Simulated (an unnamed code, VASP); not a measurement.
**Two plane-wave programs on W3I**

```
CELL_PARAMETERS angstrom
6.91776 0.00000 0.00000
-3.45888 5.99096 0.00000
0.00000 0.00000 4.31456
ATOMIC_POSITIONS crystal
W 0.87127 0.74254 0.25000
W 0.12873 0.87127 0.75000
W 0.25746 0.12873 0.25000
W 0.12873 0.25746 0.75000
W 0.87127 0.12873 0.25000
W 0.74254 0.87127 0.75000
I 0.33333 0.66667 0.25000
I 0.66667 0.33333 0.75000
```

Alike in both runs: functional PBE; k mesh 3 × 3 × 4; occupations gaussian, width 0.1 eV; no spin polarisation.

The unnamed code relaxed the structure, and its values are those at the end. VASP's run is a single point on that final structure, the one shown.

|  | VASP | unnamed code |
| --- | --- | --- |
| version | VASP 6.6.1 | unnamed code |
| potentials or method | VASP PAW PBE potentials, release 64 (W_sv, I) | scalar-relativistic, plane waves, PAW |
| plane-wave cutoff (eV) | 520 | 420 |
| valence electrons in the cell | 98 | 118 |

```csv
,VASP,unnamed code,unnamed code less VASP
gap on the k mesh at the Fermi level (eV),none,none,-
pressure (GPa),0.3,0.0,-0.29
rms of the force components (eV/Å),0.027,0.000,-0.0270
```

A gap of «none» marks a metal or a gap that the smearing closes. VASP's potentials hold 98 valence electrons a cell and the unnamed code's 118, so a difference there can come from the potentials and not from the codes.

The k mesh is coarse, so the values compare programs but aren't converged. Neither program's run includes spin-orbit coupling.

Time and hardware:

|  | unnamed code | VASP |
| --- | --- | --- |
| wall time | 62 s | not given |
| run on | 1 thread | 1 core |
| processor | Intel Xeon 6975P-C (Granite Rapids) | virtual AMD Turin |
| launch command | `dft run input.yaml --threads 1 --pin off --max-ram 2560MiB --backend cpu --events-out ev --progress --plain --runs-dir out` | `mpirun -np 1 vasp_std > vasp.out` |

Each run was timed once on a shared host, so it is rough. The unnamed code's time covers its whole relaxation, of 13 steps. The unnamed code was a development build.
